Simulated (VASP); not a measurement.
A run of VASP 6.6.1 is set up as follows.

INCAR

```
SYSTEM = Ga3Se
PREC = Accurate ; ENCUT = 500
EDIFF = 1E-6 ; ISMEAR = 1
SIGMA = 0.05 ; LREAL = .False.
LASPH = .True. ; NELM = 120
ALGO = Normal ; ISIF = 2
LWAVE = .False. ; LCHARG = .False.
GGA = PS ; NBANDS = 30
GGA_COMPAT = .False.
```

The input KPOINTS:

```
Automatic mesh
0
Gamma
  10 10 10
  0 0 0
```

The input POSCAR:

```
Ga3Se
1.0
    4.4324650000      0.0000000000      0.0000000000
    0.0000000000      4.4324650000      0.0000000000
    0.0000000000      0.0000000000      4.4324650000
Ga Se
3 1
Direct
    0.0000000000      0.5000000000      0.5000000000
    0.5000000000      0.0000000000      0.5000000000
    0.5000000000      0.5000000000      0.0000000000
    0.0000000000      0.0000000000      0.0000000000
```

Potentials or basis: VASP PAW PBE potentials, release 64 (Ga_d, Se).

Command:

```console
$ cat potpaw_PBE.64/Ga_d/POTCAR potpaw_PBE.64/Se/POTCAR > POTCAR
$ mpirun -np 1 vasp_std > vasp.out
```

(1) Predict the band gap on the k mesh.

(2) Estimate the pressure.

## Answers

(1) zero (an odd number of electrons rules out a gap without spin polarisation).

(2) -3.6 GPa.

Caveat: the cell stands under tension; the PAW data sets were made with another functional, which shifts forces and pressure a little.

Time and hardware: the PBEsol single point behind this (4 atoms in its input) took 90 s (wall time) on one MPI rank of Intel Xeon 8481C. The host was shared, so the time is rough.
